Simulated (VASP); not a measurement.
# Zn8Se13 (P1) in VASP: single point with PBE

Aim: the single point of Zn8Se13 with PBE.

Program: VASP 6.6.1. These are calculated values, not measurements. Logs are shortened: lines on timing, memory, paths and dates and some standing lists are left out, and cuts for length are marked.

**1. The cell of the first run**

The typed cell holds 21 atoms: a = 8.642 Å, b = 9.308 Å, c = 9.030 Å, α = 71.80°, β = 71.21°, γ = 54.63°.

**2. Single point, PBE**

Contents of INCAR:

```
SYSTEM = Zn8Se13
PREC     = Accurate       ! precision mode
ENCUT    = 500            ! plane-wave cutoff, eV
EDIFF    = 1E-6           ! SCF threshold, eV
ISMEAR   = 0              ! smearing method
SIGMA    = 0.1            ! smearing width, eV
LREAL    = .FALSE.        ! projectors in reciprocal space
LASPH    = .TRUE.         ! aspherical terms in the spheres
NELM     = 120            ! most SCF steps
ALGO     = Normal         ! electronic algorithm
ISIF     = 2              ! what is computed and relaxed
LWAVE    = .FALSE.        ! write WAVECAR
LCHARG   = .FALSE.        ! write CHGCAR
GGA      = PE             ! functional
NBANDS   = 103            ! bands
ISYM     = 0            
GGA_COMPAT= .FALSE.
```

Contents of KPOINTS:

```
Automatic mesh
0
Gamma
  2 2 2
  0.5 0.5 0.5
```

Contents of POSCAR:

```
Zn8Se13
1.0
   -5.2747281575      6.8455749929      0.0840810758
    0.4932162123      7.2547101294     -5.8114802450
   -6.2748689032     -1.0842218216     -6.4024858543
Zn Se
8 13
Direct
    0.9954626927      0.5912677527      0.3710368735
    0.5460612597      0.0602785319      0.8932987740
    0.5003472483      0.4559177563      1.0506952840
   -0.0616416790     -0.0904448217      0.5895451448
    1.0268167010      0.5431649781     -0.0113294871
    0.6341195011      1.0470510889      0.3325377881
    0.3882915378      0.4602476378      0.6362006346
    1.0511520076      0.0189477522      0.0265504350
    0.0619260797      0.8116755072      0.8726457398
    0.7723555599      0.2317034938      0.1853153274
    0.2747508114      0.0945394436      0.8106369777
    0.7893967870      0.5877577453      0.2259854376
    0.2797995473      0.7469213383      0.4410472590
    0.7570253468      0.8021892331      0.5534262011
    0.3199642155      0.3091776580      0.0986621633
    0.4091843833      0.6493649892      0.7910414912
    0.1017153181      0.4194988619      0.7507081961
    0.5800882313      0.9066271277      0.1642787472
    0.7034793136      0.2000307869      0.6920845867
    0.2150570097      0.7158668831      0.2145781357
    0.2498540361      0.2589311736      0.3836786819
```

Potentials or basis: VASP PAW PBE potentials, release 64 (Zn, Se).

On the command line:

```
$ cat potpaw_PBE.64/Zn/POTCAR potpaw_PBE.64/Se/POTCAR > POTCAR
$ mpirun -np 1 vasp_std > vasp.out
```

OUTCAR:

```text
SYSTEM = Zn8Se13
   PREC = Accurate
   ENCUT = 500
   EDIFF = 1E-6
   ISMEAR = 0
   LREAL = .FALSE.
   LASPH = .TRUE.
   NELM = 120
   ISIF = 2
   GGA = PE
   ISYM = 0

 ion  position               nearest neighbor table
   1  0.995  0.591  0.371-  14 2.44  21 2.55  12 2.55  20 2.60
   2  0.546  0.060  0.893-  19 2.41  18 2.43  11 2.50  15 2.78
   3  0.500  0.456  0.051-  10 2.44  15 2.48  16 2.50  20 2.67
   4  0.938  0.910  0.590-  14 2.43  19 2.51  13 2.52   9 2.77
   5  0.027  0.543  0.989-  12 2.39  15 2.46  17 2.48   9 2.54
   6  0.634  0.047  0.333-  14 2.45  10 2.47  18 2.58  21 2.67
   7  0.388  0.460  0.636-  19 2.45  13 2.52  17 2.56  16 2.67
   8  0.051  0.019  0.027-  10 2.41  11 2.51  20 2.60   9 2.65
   9  0.062  0.812  0.873-  16 2.42   5 2.54   8 2.65   4 2.77
  10  0.772  0.232  0.185-   8 2.41   3 2.44   6 2.47
  11  0.275  0.095  0.811-  17 2.44   2 2.50   8 2.51
  12  0.789  0.588  0.226-   5 2.39  18 2.41   1 2.55
  13  0.280  0.747  0.441-  20 2.42   7 2.52   4 2.52
  14  0.757  0.802  0.553-   4 2.43   1 2.44   6 2.45
  15  0.320  0.309  0.099-  21 2.40   5 2.46   3 2.48   2 2.78
  16  0.409  0.649  0.791-   9 2.42   3 2.50   7 2.67
  17  0.102  0.419  0.751-  11 2.44   5 2.48   7 2.56
  18  0.580  0.907  0.164-  12 2.41   2 2.43   6 2.58
  19  0.703  0.200  0.692-   2 2.41   7 2.45   4 2.51
  20  0.215  0.716  0.215-  13 2.42   1 2.60   8 2.60   3 2.67
  21  0.250  0.259  0.384-  15 2.40   1 2.55   6 2.67

IMPORTANT INFORMATION: All symmetrisations will be switched off!
NOSYMM: (Re-)initialisation of all symmetry stuff for point group C_1.

----------------------------------------------------------------------------------------

                                     Primitive cell

  volume of cell :     553.2695

  direct lattice vectors                    reciprocal lattice vectors
    -5.274728158  6.845574993  0.084081076    -0.095340722  0.071618058  0.081312272
     0.493216212  7.254710129 -5.811480245     0.079052858  0.061993243 -0.087975321
    -6.274868903 -1.084221822 -6.402485854    -0.073007654 -0.055330194 -0.075267068

  length of vectors
     8.642437373  9.308457656  9.030024464     0.144328393  0.133537162  0.118560868

  position of ions in fractional coordinates (direct lattice)
     0.995462693  0.591267753  0.371036874
     0.546061260  0.060278532  0.893298774
     0.500347248  0.455917756  0.050695284
     0.938358321  0.909555178  0.589545145
     0.026816701  0.543164978  0.988670513
     0.634119501  0.047051089  0.332537788
[... 13 lines left out ...]
     0.215057010  0.715866883  0.214578136
     0.249854036  0.258931174  0.383678682

  ion indices of the primitive-cell ions
   primitive index   ion index
                 1           1
                 2           2
                 3           3
                 4           4
                 5           5
                 6           6
[... 13 lines left out ...]
                20          20
                21          21

----------------------------------------------------------------------------------------

 KPOINTS: Automatic mesh

Automatic generation of k-mesh.
 Grid dimensions read from file:
 generate k-points for:    2    2    2

 Generating k-lattice:

  Cartesian coordinates                     Fractional coordinates (reciprocal lattice)
    -0.047670361  0.035809029  0.040656136     0.500000000  0.000000000  0.000000000
     0.039526429  0.030996622 -0.043987660     0.000000000  0.500000000  0.000000000
    -0.036503827 -0.027665097 -0.037633534     0.000000000  0.000000000  0.500000000

  Length of vectors
     0.072164196  0.066768581  0.059280434

  Shift w.r.t. Gamma in fractional coordinates (k-lattice)
     0.500000000  0.500000000  0.500000000

 Subroutine IBZKPT returns following result:
 ===========================================

 Found      4 irreducible k-points:

 Following reciprocal coordinates:
            Coordinates               Weight
  0.250000  0.250000  0.250000      2.000000
 -0.250000  0.250000  0.250000      2.000000
  0.250000 -0.250000  0.250000      2.000000
 -0.250000 -0.250000  0.250000      2.000000
   k-points           NKPTS =      4   k-points in BZ     NKDIM =      4   number of bands    NBANDS=    103
   number of dos      NEDOS =    301   number of ions     NIONS =     21
   total plane-waves  NPLWV = 313600
   dimension x,y,z NGX =    64 NGY =   70 NGZ =   70
   dimension x,y,z NGXF=   128 NGYF=  140 NGZF=  140
   ions per type =               8  13
   NGX,Y,Z   is equivalent  to a cutoff of  12.31, 12.50, 12.89 a.u.
   NGXF,Y,Z  is equivalent  to a cutoff of  24.62, 25.00, 25.77 a.u.
 SYSTEM =  Zn8Se13
   PREC   = accura    normal or accurate (medium, high low for compatibility)
   ISTART =      0    job   : 0-new  1-cont  2-samecut
   ICHARG =      2    charge: 1-file 2-atom 10-const
   ISPIN  =      1    spin polarized calculation?
   LNONCOLLINEAR =      F non collinear calculations
   LSORBIT =      F    spin-orbit coupling
   LASPH  =      T    aspherical Exc in radial PAW
   ENCUT  =  500.0 eV  36.75 Ry    6.06 a.u.  15.76 16.97 16.46*2*pi/ulx,y,z
   NELM   =    120;   NELMIN=  2; NELMDL= -5     # of ELM steps
   EDIFF  = 0.1E-05   stopping-criterion for ELM
   LREAL  =      F    real-space projection
   EDIFFG = 0.1E-04   stopping-criterion for IOM
   NSW    =      0    number of steps for IOM
   IBRION =     -1    ionic relax: 0-MD 1-quasi-New 2-CG
   NFREE  =      0    steps in history (QN), initial steepest desc. (CG)
   ISIF   =      2    stress and relaxation
   ISYM   =      0    0-nonsym 1-usesym 2-fastsym
   POTIM  = 0.5000    time-step for ionic-motion
   TEBEG  =    0.0;   TEEND  =   0.0 temperature during run
   PSTRESS=    0.0 pullay stress
   NELECT =     174.0000    total number of electrons
   NUPDOWN=      -1.0000    fix difference up-down
   EMIN   =  10.00;   EMAX   =-10.00  energy-range for DOS
   EFERMI =   0.00;   METHOD = LEGACY
   ISMEAR =     0;   SIGMA  =   0.10  broadening in eV -4-tet -1-fermi 0-gaus
   EFERMI_NEDOS =   21; number of points for ismear=-14 and -15
   IALGO  =     38    algorithm
   IMIX   =      4    mixing-type and parameters
     AMIX     =   0.40;   BMIX     =  1.00
     AMIX_MAG =   1.60;   BMIX_MAG =  1.00
  volume/ion in A,a.u.               =      26.35       177.79
  Fermi-wavevector in a.u.,A,eV,Ry     =   1.113300  2.103833 16.863573  1.239438
  Thomas-Fermi vector in A             =   2.249884
   LORBIT       =      0    0 simple, 1 ext, 2 COOP (PROOUT), +10 PAW based schemes
   GGA     = PE    functional components
   LHFCALC =     F    Hartree Fock is set to
   AEXX    =    0.0000 exact exchange contribution
   IVDW    =     0    specifies the selected vdW correction
   LEPSILON=     F    determine dielectric tensor
   LRPA    =     F    only Hartree local field effects (RPA)
 non-spin polarized calculation
 Gauss-broadening in eV      SIGMA  =   0.10
  energy-cutoff  :      500.00
  volume of cell :      553.27
 maximum number of plane-waves:     14051
 NGX is ok and might be reduce to    64

 number of electron     173.9999998 magnetization

 Free energy of the ion-electron system (eV)
  ---------------------------------------------------
  ext. energy  EPLUGINS =         0.00000000
  ---------------------------------------------------
  free energy    TOTEN  =       -62.13325173 eV

  energy without entropy =      -62.13325173  energy(sigma->0) =      -62.13325173

 E-fermi :   1.5349     XC(G=0):  -8.6596

 val. band max:        1.0570268925   @ k =   0.2500   0.2500   0.2500
 cond. band min:       2.6460823006   @ k =   0.2500  -0.2500   0.2500
 fundamental gap:      1.5890554081
 Fermi energy:         1.5349351474

 k-point     1 :       0.2500    0.2500    0.2500
  band No.  band energies     occupation
      1     -13.0897      2.00000
      2     -12.7870      2.00000
      3     -12.6037      2.00000
      4     -12.5786      2.00000
      5     -12.2675      2.00000
      6     -11.0072      2.00000
[... 91 lines left out ...]
     98       5.0629      0.00000
     99       5.1108      0.00000

 k-point     2 :      -0.2500    0.2500    0.2500
  band No.  band energies     occupation
      1     -13.0060      2.00000
      2     -12.7795      2.00000
      3     -12.6161      2.00000
      4     -12.5862      2.00000
      5     -12.3873      2.00000
      6     -11.0920      2.00000
[... 91 lines left out ...]
     98       4.9984      0.00000
     99       5.2007      0.00000

 k-point     3 :       0.2500   -0.2500    0.2500
  band No.  band energies     occupation
      1     -12.9918      2.00000
      2     -12.8112      2.00000
      3     -12.6529      2.00000
      4     -12.5129      2.00000
      5     -12.4043      2.00000
      6     -11.0966      2.00000
[... 91 lines left out ...]
     98       5.0592      0.00000
     99       5.2374      0.00000

 k-point     4 :      -0.2500   -0.2500    0.2500
  band No.  band energies     occupation
      1     -13.0618      2.00000
      2     -12.8260      2.00000
      3     -12.6641      2.00000
      4     -12.5083      2.00000
      5     -12.2689      2.00000
      6     -11.0259      2.00000
[... 91 lines left out ...]
     98       4.8171      0.00000
     99       5.1359      0.00000
 [bands above 99 left out]

------------------------ aborting loop because EDIFF is reached ----------------------------------------

  FORCE on cell =-STRESS in cart. coord.  units (eV):
  Direction    XX          YY          ZZ          XY          YZ          ZX
  --------------------------------------------------------------------------------------
  -------------------------------------------------------------------------------------
  Total        0.5757531      0.5438095      0.4884891     -0.0018613      0.1336998     -0.0587315
  in kB        1.6672862      1.5747827      1.4145841     -0.0053901      0.3871726     -0.1700767
  external PRESSURE =       1.5522177 kB  Pullay stress =       0.0000000 kB

 VOLUME and BASIS-vectors are now :
 -----------------------------------------------------------------------------
  energy-cutoff  :      500.00
  volume of cell :      553.27
      direct lattice vectors                 reciprocal lattice vectors
    -5.274728158  6.845574993  0.084081076    -0.095340722  0.071618058  0.081312272
     0.493216212  7.254710129 -5.811480245     0.079052858  0.061993243 -0.087975321
    -6.274868903 -1.084221822 -6.402485854    -0.073007654 -0.055330194 -0.075267068

 POSITION                                       TOTAL-FORCE (eV/Angst)
 -----------------------------------------------------------------------------------
     -7.28738     10.70170     -5.72800         0.003047     -0.000877      0.021162
     -8.45593      3.20687     -6.02373        -0.003081     -0.009545      0.007517
     -2.73244      6.67775     -2.93206        -0.013944      0.034480     -0.010915
     -8.20030     12.38296     -8.98152         0.002743     -0.003599      0.001241
     -6.07733      3.05214     -9.48429         0.014268     -0.012470     -0.004813
     -5.40823      4.32171     -2.34919         0.004665     -0.003920      0.002890
[... 13 lines left out ...]
     -2.12774      6.43295     -5.51600         0.007316      0.010575      0.004199
     -3.59774      3.17287     -3.94026        -0.011288     -0.017652     -0.022394
 -----------------------------------------------------------------------------------
    total drift:                               -0.001512     -0.002194      0.000233

  FREE ENERGIE OF THE ION-ELECTRON SYSTEM (eV)
  ---------------------------------------------------
  free  energy   TOTEN  =       -62.1332517337 eV

  energy  without entropy=      -62.1332517337  energy(sigma->0) =      -62.13325173
```

Run time: 12 min. Hardware: 1 thread of Oxide Virtual Turin-like, shared host; peak memory 0.66 GiB.

What came out:

```yaml
Free_energy: -62.1333 eV
Pressure: 0.2 GPa
Largest_force: 0.054 eV/Å
Band_gap_on_the_k_mesh: 1.59 eV (least direct gap 1.65 eV)
```

Forces in eV/Å, atoms in the order of the input:
```
Zn   0.003 -0.001  0.021
Zn  -0.003 -0.010  0.008
Zn  -0.014  0.034 -0.011
Zn   0.003 -0.004  0.001
Zn   0.014 -0.012 -0.005
Zn   0.005 -0.004  0.003
Zn   0.008  0.004 -0.011
Zn  -0.004 -0.004  0.000
Se   0.018 -0.013 -0.006
Se  -0.006  0.014 -0.021
Se   0.006  0.000  0.017
Se   0.002 -0.017 -0.004
Se  -0.028  0.013  0.020
Se  -0.012 -0.037 -0.002
Se  -0.016 -0.018  0.041
Se  -0.009  0.014  0.011
Se   0.020 -0.004  0.005
Se   0.005  0.001 -0.034
Se   0.012  0.050 -0.014
Se   0.007  0.011  0.004
Se  -0.011 -0.018 -0.022
```

Levels at points of the mesh, in eV from the valence-band top:
```tsv
k point	band 85	band 86	band 87	band 88	band 89	band 90
(0.25, 0.25, 0.25)	-0.31	-0.17	0.00	1.65	1.88	1.96
```

Caveat: a shifted mesh leaves out Γ, where band edges can lie. A k mesh can miss the band edges.
